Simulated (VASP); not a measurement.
# Ga2O3 (R-3c) in VASP: single point with PBE

Aim: the single point of Ga2O3 with PBE.

All numbers are computed with VASP 6.6.1; they aren't measurements. Logs are shortened: lines on timing, memory, paths and dates and some standing lists are left out, and cuts for length are marked.

### Step 1. The cell of the first run

Symmetry: R-3c, No. 167, trigonal system. The conventional cell has a = 5.056 Å, b = 5.056 Å, c = 13.631 Å, α = 90.00°, β = 90.00°, γ = 120.00°. Within 2.6 Å of Ga (site symmetry 3) lie 6 O at 1.95 to 2.11 Å. Within 2.9 Å of O (site symmetry 2) lie 4 Ga at 1.95 to 2.11 Å and 8 O at 2.65 to 2.88 Å.

### Step 2. Single point, PBE

INCAR

```
PREC = Accurate ; ENCUT = 600
EDIFF = 1E-6 ; ISMEAR = 0
SIGMA = 0.1 ; LREAL = F
LASPH = T ; NELM = 120
ALGO = Normal ; ISIF = 2
LWAVE = F ; LCHARG = F
GGA = PE ; NBANDS = 55
GGA_COMPAT = F
```

KPOINTS

```
Automatic mesh
0
Gamma
  6 6 6
```

POSCAR

```
Ga2O3
1.0
    2.5278281322      1.4594422526      4.5436743828
   -2.5278281322      1.4594422526      4.5436743828
    0.0000000000     -2.9188845052      4.5436743828
Ga O
4 6
Direct
    0.3559105624      0.3559105624      0.3559105624
    0.1440894376      0.1440894376      0.1440894376
    0.6440894376      0.6440894376      0.6440894376
    0.8559105624      0.8559105624      0.8559105624
    0.5530765576      0.9469234424      0.2500000000
    0.2500000000      0.5530765576      0.9469234424
    0.9469234424      0.2500000000      0.5530765576
    0.4469234424      0.0530765576      0.7500000000
    0.7500000000      0.4469234424      0.0530765576
    0.0530765576      0.7500000000      0.4469234424
```

Potentials or basis: VASP PAW PBE potentials, release 64 (Ga_d, O).

Started as:

```
$ cat potpaw_PBE.64/Ga_d/POTCAR potpaw_PBE.64/O/POTCAR > POTCAR
$ mpirun -np 1 vasp_std > vasp.out
```

OUTCAR:

```text
PREC = Accurate
   ENCUT = 600
   EDIFF = 1E-6
   ISMEAR = 0
   LREAL = F
   LASPH = T
   NELM = 120
   ISIF = 2
   GGA = PE

 ion  position               nearest neighbor table
   1  0.356  0.356  0.356-  10 1.95   8 1.95   9 1.95   5 2.11   7 2.11   6 2.11   2 2.89
   2  0.144  0.144  0.144-   9 1.95   8 1.95  10 1.95   5 2.11   7 2.11   6 2.11   1 2.89
   3  0.644  0.644  0.644-   7 1.95   5 1.95   6 1.95   8 2.11   9 2.11  10 2.11   4 2.89
   4  0.856  0.856  0.856-   6 1.95   5 1.95   7 1.95   8 2.11   9 2.11  10 2.11   3 2.89
   5  0.553  0.947  0.250-   3 1.95   4 1.95   1 2.11   2 2.11
   6  0.250  0.553  0.947-   4 1.95   3 1.95   1 2.11   2 2.11
   7  0.947  0.250  0.553-   3 1.95   4 1.95   1 2.11   2 2.11
   8  0.447  0.053  0.750-   1 1.95   2 1.95   3 2.11   4 2.11
   9  0.750  0.447  0.053-   2 1.95   1 1.95   3 2.11   4 2.11
  10  0.053  0.750  0.447-   1 1.95   2 1.95   3 2.11   4 2.11

  LATTYP: Found a trigonal (rhomboedric) cell.
 ALAT       =     5.4004503193
 COS(alpha) =     0.5618073074

  Lattice vectors:

 A1 = (   2.5278281322,   1.4594422526,   4.5436743828)
 A2 = (  -2.5278281322,   1.4594422526,   4.5436743828)
 A3 = (   0.0000000000,  -2.9188845052,   4.5436743828)

Analysis of symmetry for initial positions (statically):
=====================================================================
 Subroutine PRICEL returns:
 Original cell was already a primitive cell.

 Routine SETGRP: Setting up the symmetry group for a
 trigonal (rhombohedral) supercell.

 Subroutine GETGRP returns: Found 12 space group operations
 (whereof  6 operations were pure point group operations)
 out of a pool of 12 trial point group operations.

The static configuration has the point symmetry S_6 .
 The point group associated with its full space group is D_3d.

Analysis of symmetry for dynamics (positions and initial velocities):
=====================================================================
 Subroutine PRICEL returns:
 Original cell was already a primitive cell.

 Routine SETGRP: Setting up the symmetry group for a
 trigonal (rhombohedral) supercell.

 Subroutine GETGRP returns: Found 12 space group operations
 (whereof  6 operations were pure point group operations)
 out of a pool of 12 trial point group operations.

The dynamic configuration has the point symmetry S_6 .
 The point group associated with its full space group is D_3d.

 Subroutine INISYM returns: Found 12 space group operations
 (whereof  6 operations are pure point group operations),
 and found     1 'primitive' translations

----------------------------------------------------------------------------------------

                                     Primitive cell

  volume of cell :     100.5757

  direct lattice vectors                    reciprocal lattice vectors
     2.527828132  1.459442253  4.543674383     0.197798258  0.114198877  0.073362065
    -2.527828132  1.459442253  4.543674383    -0.197798258  0.114198877  0.073362065
     0.000000000 -2.918884505  4.543674383     0.000000000 -0.228397755  0.073362065

  length of vectors
     5.400450319  5.400450319  5.400450319     0.239890656  0.239890656  0.239890656

  position of ions in fractional coordinates (direct lattice)
     0.355910562  0.355910562  0.355910562
     0.144089438  0.144089438  0.144089438
     0.644089438  0.644089438  0.644089438
     0.855910562  0.855910562  0.855910562
     0.553076558  0.946923442  0.250000000
     0.250000000  0.553076558  0.946923442
     0.946923442  0.250000000  0.553076558
     0.446923442  0.053076558  0.750000000
     0.750000000  0.446923442  0.053076558
     0.053076558  0.750000000  0.446923442

  ion indices of the primitive-cell ions
   primitive index   ion index
                 1           1
                 2           2
                 3           3
                 4           4
                 5           5
                 6           6
                 7           7
                 8           8
                 9           9
                10          10

----------------------------------------------------------------------------------------

 KPOINTS: Automatic mesh

Automatic generation of k-mesh.
 Grid dimensions read from file:
 generate k-points for:    6    6    6

 Generating k-lattice:

  Cartesian coordinates                     Fractional coordinates (reciprocal lattice)
     0.032966376  0.019033146  0.012227011     0.166666667  0.000000000  0.000000000
    -0.032966376  0.019033146  0.012227011     0.000000000  0.166666667  0.000000000
     0.000000000 -0.038066292  0.012227011     0.000000000  0.000000000  0.166666667

  Length of vectors
     0.039981776  0.039981776  0.039981776

  Shift w.r.t. Gamma in fractional coordinates (k-lattice)
     0.000000000  0.000000000  0.000000000

 Subroutine IBZKPT returns following result:
 ===========================================

 Found     32 irreducible k-points:

 Following reciprocal coordinates:
            Coordinates               Weight
  0.000000  0.000000  0.000000      1.000000
  0.166667  0.000000 -0.000000      6.000000
  0.333333  0.000000 -0.000000      6.000000
  0.500000  0.000000 -0.000000      3.000000
  0.166667  0.166667 -0.000000      6.000000
  0.333333  0.166667 -0.000000     12.000000
[... 16 lines left out ...]
  0.500000  0.500000  0.166667      6.000000
 -0.333333  0.500000  0.166667     12.000000
 [... further k-points ...]
   k-points           NKPTS =     32   k-points in BZ     NKDIM =     32   number of bands    NBANDS=     55
   number of dos      NEDOS =    301   number of ions     NIONS =     10
   total plane-waves  NPLWV = 110592
   dimension x,y,z NGX =    48 NGY =   48 NGZ =   48
   dimension x,y,z NGXF=    96 NGYF=   96 NGZF=   96
   ions per type =               4   6
   NGX,Y,Z   is equivalent  to a cutoff of  14.78, 14.78, 14.78 a.u.
   NGXF,Y,Z  is equivalent  to a cutoff of  29.55, 29.55, 29.55 a.u.
 SYSTEM =  unknown system
   PREC   = accura    normal or accurate (medium, high low for compatibility)
   ISTART =      0    job   : 0-new  1-cont  2-samecut
   ICHARG =      2    charge: 1-file 2-atom 10-const
   ISPIN  =      1    spin polarized calculation?
   LNONCOLLINEAR =      F non collinear calculations
   LSORBIT =      F    spin-orbit coupling
   LASPH  =      T    aspherical Exc in radial PAW
   ENCUT  =  600.0 eV  44.10 Ry    6.64 a.u.  10.79 10.79 10.79*2*pi/ulx,y,z
   NELM   =    120;   NELMIN=  2; NELMDL= -5     # of ELM steps
   EDIFF  = 0.1E-05   stopping-criterion for ELM
   LREAL  =      F    real-space projection
   EDIFFG = 0.1E-04   stopping-criterion for IOM
   NSW    =      0    number of steps for IOM
   IBRION =     -1    ionic relax: 0-MD 1-quasi-New 2-CG
   NFREE  =      0    steps in history (QN), initial steepest desc. (CG)
   ISIF   =      2    stress and relaxation
   ISYM   =      2    0-nonsym 1-usesym 2-fastsym
   POTIM  = 0.5000    time-step for ionic-motion
   TEBEG  =    0.0;   TEEND  =   0.0 temperature during run
   PSTRESS=    0.0 pullay stress
   NELECT =      88.0000    total number of electrons
   NUPDOWN=      -1.0000    fix difference up-down
   EMIN   =  10.00;   EMAX   =-10.00  energy-range for DOS
   EFERMI =   0.00;   METHOD = LEGACY
   ISMEAR =     0;   SIGMA  =   0.10  broadening in eV -4-tet -1-fermi 0-gaus
   EFERMI_NEDOS =   21; number of points for ismear=-14 and -15
   IALGO  =     38    algorithm
   IMIX   =      4    mixing-type and parameters
     AMIX     =   0.40;   BMIX     =  1.00
     AMIX_MAG =   1.60;   BMIX_MAG =  1.00
  volume/ion in A,a.u.               =      10.06        67.87
  Fermi-wavevector in a.u.,A,eV,Ry     =   1.565806  2.958945 33.358083  2.451750
  Thomas-Fermi vector in A             =   2.668228
   LORBIT       =      0    0 simple, 1 ext, 2 COOP (PROOUT), +10 PAW based schemes
   GGA     = PE    functional components
   LHFCALC =     F    Hartree Fock is set to
   AEXX    =    0.0000 exact exchange contribution
   IVDW    =     0    specifies the selected vdW correction
   LEPSILON=     F    determine dielectric tensor
   LRPA    =     F    only Hartree local field effects (RPA)
 non-spin polarized calculation
 Gauss-broadening in eV      SIGMA  =   0.10
  energy-cutoff  :      600.00
  volume of cell :      100.58
 maximum number of plane-waves:      3384
 NGX is ok and might be reduce to    48

 number of electron      88.0000002 magnetization

 Free energy of the ion-electron system (eV)
  ---------------------------------------------------
  ext. energy  EPLUGINS =         0.00000000
  ---------------------------------------------------
  free energy    TOTEN  =       -59.40799406 eV

  energy without entropy =      -59.40799406  energy(sigma->0) =      -59.40799406

 E-fermi :   4.5425     XC(G=0): -11.9634

 val. band max:        4.1063107808   @ k =  -0.1667   0.1667   0.0000
 cond. band min:       6.5014613460   @ k =   0.0000   0.0000   0.0000
 fundamental gap:      2.3951505652
 Fermi energy:         4.5425178629

 k-point     1 :       0.0000    0.0000    0.0000
  band No.  band energies     occupation
      1     -14.5786      2.00000
      2     -12.7189      2.00000
      3     -12.7189      2.00000
      4     -12.6986      2.00000
      5     -12.6763      2.00000
      6     -12.6763      2.00000
[... 47 lines left out ...]
     54      14.9983      0.00000
     55      16.0641      0.00000

 k-point     2 :       0.1667    0.0000   -0.0000
  band No.  band energies     occupation
      1     -14.4605      2.00000
      2     -12.8420      2.00000
      3     -12.7311      2.00000
      4     -12.7262      2.00000
      5     -12.6856      2.00000
      6     -12.6677      2.00000
[... 47 lines left out ...]
     54      15.5984      0.00000
     55      15.8880      0.00000

 k-point     3 :       0.3333    0.0000   -0.0000
  band No.  band energies     occupation
      1     -14.1307      2.00000
      2     -13.1891      2.00000
      3     -12.7624      2.00000
      4     -12.7527      2.00000
      5     -12.6932      2.00000
      6     -12.6796      2.00000
[... 1152 lines left out ...]
 k-point    23 :       0.5000    0.5000    0.1667
  band No.  band energies     occupation
      1     -13.7934      2.00000
      2     -13.2602      2.00000
      3     -12.9763      2.00000
      4     -12.8150      2.00000
      5     -12.7553      2.00000
      6     -12.6834      2.00000
[... 47 lines left out ...]
     54      16.0249      0.00000
     55      16.1151      0.00000

 k-point    24 :      -0.3333    0.5000    0.1667
  band No.  band energies     occupation
      1     -13.6150      2.00000
      2     -13.3256      2.00000
      3     -13.0388      2.00000
      4     -12.9241      2.00000
      5     -12.7133      2.00000
      6     -12.6745      2.00000
[... 47 lines left out ...]
     54      15.8600      0.00000
     55      16.1512      0.00000

 [... further k-points ...]
[... 5 lines left out ...]
  --------------------------------------------------------------------------------------
  -------------------------------------------------------------------------------------
  Total        0.5768582      0.5768582      0.3095170     -0.0000000     -0.0000000      0.0000000
  in kB        9.1893911      9.1893911      4.9306278     -0.0000000     -0.0000000      0.0000000
  external PRESSURE =       7.7698033 kB  Pullay stress =       0.0000000 kB

 VOLUME and BASIS-vectors are now :
 -----------------------------------------------------------------------------
  energy-cutoff  :      600.00
  volume of cell :      100.58
      direct lattice vectors                 reciprocal lattice vectors
     2.527828132  1.459442253  4.543674383     0.197798258  0.114198877  0.073362065
    -2.527828132  1.459442253  4.543674383    -0.197798258  0.114198877  0.073362065
     0.000000000 -2.918884505  4.543674383     0.000000000 -0.228397755  0.073362065

 POSITION                                       TOTAL-FORCE (eV/Angst)
 -----------------------------------------------------------------------------------
      0.00000      0.00000      4.85143         0.000000      0.000000     -0.002706
      0.00000      0.00000      1.96409         0.000000      0.000000      0.002706
      0.00000      0.00000      8.77960         0.000000     -0.000000      0.002706
      0.00000      0.00000     11.66694         0.000000      0.000000     -0.002706
     -0.99558      1.45944      7.95143         0.001487     -0.000000      0.000000
     -0.76613     -1.59192      7.95143        -0.000743      0.001288     -0.000000
      1.76170      0.13247      7.95143        -0.000743     -0.001288     -0.000000
      0.99558     -1.45944      5.67959        -0.001487     -0.000000      0.000000
      0.76613      1.59192      5.67959         0.000743     -0.001288     -0.000000
     -1.76170     -0.13247      5.67959         0.000743      0.001288     -0.000000
 -----------------------------------------------------------------------------------
    total drift:                               -0.000000      0.000000     -0.000000

  FREE ENERGIE OF THE ION-ELECTRON SYSTEM (eV)
  ---------------------------------------------------
  free  energy   TOTEN  =       -59.4079940644 eV

  energy  without entropy=      -59.4079940644  energy(sigma->0) =      -59.40799406
```

Wall time 6.9 min (1 thread of Oxide Virtual Turin-like, shared host); peak memory 0.37 GiB.

What came out:

```yaml
Free_energy: -59.4080 eV
Pressure: 0.8 GPa
Band_gap_on_the_k_mesh: 2.40 eV (least direct gap 2.63 eV)
```

Forces in eV/Å, atoms in the order of the input:
```
Ga   0.000  0.000 -0.003
Ga   0.000  0.000  0.003
Ga   0.000  0.000  0.003
Ga   0.000  0.000 -0.003
O    0.001  0.000  0.000
O   -0.001  0.001  0.000
O   -0.001 -0.001  0.000
O   -0.001  0.000  0.000
O    0.001 -0.001  0.000
O    0.001  0.001  0.000
```
